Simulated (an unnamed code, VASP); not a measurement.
Two plane-wave programs on InSb

INCAR

```
ALGO     = Normal         # electronic algorithm
DIPOL    = 0.5 0.5 0.377
EDIFF    = 1E-6           # SCF threshold, eV
ENCUT    = 400            # plane-wave cutoff, eV
GGA      = PE             # functional
GGA_COMPAT= False        
IDIPOL   = 3            
ISIF     = 2              # what is computed and relaxed
ISMEAR   = -1             # smearing method
IVDW     = 12             # dispersion correction
LASPH    = True           # aspherical terms in the spheres
LCHARG   = True           # write CHGCAR
LDIPOL   = True         
LELF     = True           # ELF
LREAL    = False          # projectors in reciprocal space
LVACPOTAV= True         
LVHAR    = True         
LWAVE    = False          # write WAVECAR
NBANDS   = 26             # bands
NELM     = 120            # most SCF steps
NELMDL   = -8           
PREC     = Accurate       # precision mode
SIGMA    = 0.05           # smearing width, eV
```

File KPOINTS:

```
k-points
0
Gamma
  6 6 1
```

File POSCAR:

```
InSb
1.0
    4.6453220953      0.0000000000      0.0000000000
   -2.3226610477      4.0229669433      0.0000000000
    0.0000000000      0.0000000000     19.0491157136
In Sb
2 2
Direct
    0.3333333333      0.6666666667      0.2768925307
    0.0000000000      1.4444444444      0.5170379487
    0.6666666667      0.3333333333      0.2362314381
    0.3333333333      1.1111111111      0.4763768562
```

Input for the unnamed code:

```yaml
crystal:
  lattice:
    - [4.6453220953, 0.0, 0.0]
    - [-2.3226610477, 4.0229669433, 0.0]
    - [0.0, 0.0, 19.0491157136]
  atoms:
    - { symbol: In, position: [0.3333333333, 0.6666666667, 0.2768925307] }
    - { symbol: Sb, position: [0.6666666667, 0.3333333333, 0.2362314381] }
    - { symbol: In, position: [0.0, 1.4444444444, 0.5170379487] }
    - { symbol: Sb, position: [0.3333333333, 1.1111111111, 0.4763768562] }
kpoints:
  mp_grid: { grid: [6, 6, 1] }
hamiltonian:
  xc: pbe
  pseudopotentials: { kind: paw, paw: { folder: soft_1 } }
  dispersion: d3bj
scf:
  occupations: { method: fermi_dirac, width: 0.01 }
output:
  forces: true
  eigenvalues: true
efield:
  axis: 3
  dipole_correction: true
  ramp_width: 0.04
```

Alike in both runs: task single point; functional PBE; dispersion D3(BJ); k mesh 6 × 6 × 1; no spin polarisation.

```csv
,VASP,unnamed code
version,VASP 6.6.1,unnamed code
potentials or method,"VASP PAW PBE potentials, release 64 (In_d, Sb)","scalar-relativistic, plane waves, PAW"
plane-wave cutoff (eV),400,420
occupations,"fermi-dirac, width 0.05 eV","fermi-dirac, width 0.01 eV"
valence electrons in the cell,36,56
```

```csv
,VASP,unnamed code,unnamed code less VASP
gap on the k mesh at the Fermi level (eV),0.27,0.25,-0.026
rms of the force components (eV/Å),0.070,0.070,-0.0002
```

VASP's potentials hold 36 valence electrons a cell and the unnamed code's 56, so a difference there can come from the potentials and not from the codes.

Neither program's run includes spin-orbit coupling.

Run times:

- unnamed code: 25 s of wall time on 1 thread of an Arm Neoverse V2, started by `dft run input.yaml --threads 1 --pin off --max-ram 3072MiB --backend cpu --events-out ev --progress --plain --runs-dir out`.

Each run was timed once on a shared host, so it is rough. A time includes anything else that the run computed. The unnamed code was a development build.
